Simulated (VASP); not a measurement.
Input of a VASP 6.6.1 run:

Contents of INCAR:

```
SYSTEM = Tm2N
ALGO = Normal
EDIFF = 1E-7
EDIFFG = -0.025
ENCUT = 600
GGA = PE
GGA_COMPAT = .False.
IBRION = 2
ISIF = 3
ISMEAR = 0
LASPH = .True.
LCHARG = .False.
LMAXMIX = 6
LREAL = .False.
LWAVE = .False.
NELM = 200
NELMIN = 4
NSW = 80
PREC = Accurate
SIGMA = 0.2
```

The input KPOINTS:

```
k-points
0
Gamma
  6 6 2
  0 0 0
```

The input POSCAR:

```
Tm2N
1.0
    3.3062866699      0.0106290342     -0.0262522881
    0.0106290342      3.2019269138     -0.0362490153
   -0.1199234688     -0.1655896674     14.6423324780
Tm N
4 2
Direct
    0.0169824182     -0.0407296003      0.0031507642
    0.0134332155      0.0148128444      0.5019954450
    0.9506405206      0.0120366058      0.2408551398
   -0.0083933450      1.0131123098      0.7511206850
    0.5372053076      0.4854035256      0.0055422260
    0.4901318830      0.5153643147      0.4973357400
```

Potentials or basis: VASP PAW PBE potentials, release 64 (Tm_3, N), 4f in core.

Launch:

```console
$ cat potpaw_PBE.64/Tm_3/POTCAR potpaw_PBE.64/N/POTCAR > POTCAR
$ mpirun -np 1 vasp_std > vasp.out
```

(1) What does it give for the space group after relaxing (to 0.1 Å)?

(2) Predict the band gap on the k mesh.

(3) What does it give for the relaxed cell?

Results:

(1) P4/mmm (No. 123).

(2) zero (bands 23 and 24 overlap by 1.18 eV).

(3) a = 3.465 Å, b = 3.463 Å, c = 13.553 Å, α = 120.40°, β = 120.42°, γ = 90.31°.

Caveat: spin-orbit coupling is left out, which moves the levels of the heavy elements; the 4f electrons are frozen in the core, so they carry no moment and show no levels; the run has no spin polarisation.

Time and hardware: the PBE cell relaxation behind this (6 atoms in its input) took 66 min of wall time on one MPI rank of Intel Xeon 6975P-C (Granite Rapids). The host was shared with other jobs, which can slow a run.
